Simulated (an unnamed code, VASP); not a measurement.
# Nb: VASP beside the unnamed code

The input INCAR:

```
SYSTEM = Nb
ALGO = Normal ; EDIFF = 1E-7
ENCUT = 520 ; GGA = CA
ISIF = 2 ; ISMEAR = -1
LASPH = .TRUE. ; LCHARG = .FALSE.
LREAL = .FALSE. ; LWAVE = .FALSE.
NBANDS = 12 ; NELM = 100
PREC = Accurate ; SIGMA = 0.1
```

The input KPOINTS:

```
k-points
0
G
  14 14 14
  0 0 0
```

File POSCAR:

```
Nb
1.0
   -1.6231103068      1.6231103068      1.6231103068
    1.6231103068     -1.6231103068      1.6231103068
    1.6231103068      1.6231103068     -1.6231103068
Nb
1
Direct
    0.0000000000      0.0000000000      0.0000000000
```

Input for the unnamed code:

```yaml
crystal:
  lattice:
    - [-1.6231103068, 1.6231103068, 1.6231103068]
    - [1.6231103068, -1.6231103068, 1.6231103068]
    - [1.6231103068, 1.6231103068, -1.6231103068]
  atoms:
    - { symbol: Nb, position: [0.0, 0.0, 0.0] }
hamiltonian:
  xc: lda
  pseudopotentials:
    kind: paw
    paw:
      Nb: "pseudopotentials/Nb.paw"
basis:
  ecutwfc: 420
  fft_grid_basis: typed
kpoints:
  mp_grid: { grid: [14, 14, 14], shift: [0, 0, 0] }
magnetization:
  spin_polarized: false
scf:
  occupations: { method: fermi_dirac, width: 0.1 }
  lower_state_search: "off"
output:
  stress: true
```

Alike in both runs: task single point; functional LDA; k mesh 14 × 14 × 14; occupations fermi-dirac, width 0.1 eV; no spin polarisation.

|  | VASP | unnamed code |
| --- | --- | --- |
| version | VASP 6.6.1 | unnamed code |
| potentials or method | VASP PAW LDA potentials, release 64 (Nb_sv), cutoff 520 eV | plane waves (420 eV) with PAW, scalar-relativistic |
| valence electrons in the cell | 13 | 13 |

|  | VASP | unnamed code | unnamed code less VASP |
| --- | --- | --- | --- |
| pressure (GPa) | 0.4 | 0.5 | +0.16 |

LDA's correlation is that of Perdew and Zunger in VASP and of Perdew and Wang (1992) in the unnamed code.

How long it took:

|  | VASP | unnamed code |
| --- | --- | --- |
| wall time | not given | 0.58 s |
| run on | 1 core | 2 threads |
| processor | Intel Xeon 8259CL | Arm Neoverse V2 |
| launch command | `mpirun -np 1 vasp_std > vasp.out` | `dft run input.yaml --threads 2 --pin off --max-ram 5120MiB --backend cpu --events-out ev --progress --plain --runs-dir out` |

Each time is that of a single run on a shared host, so it is rough. A run may also have computed things that aren't shown. The unnamed code was a development build.
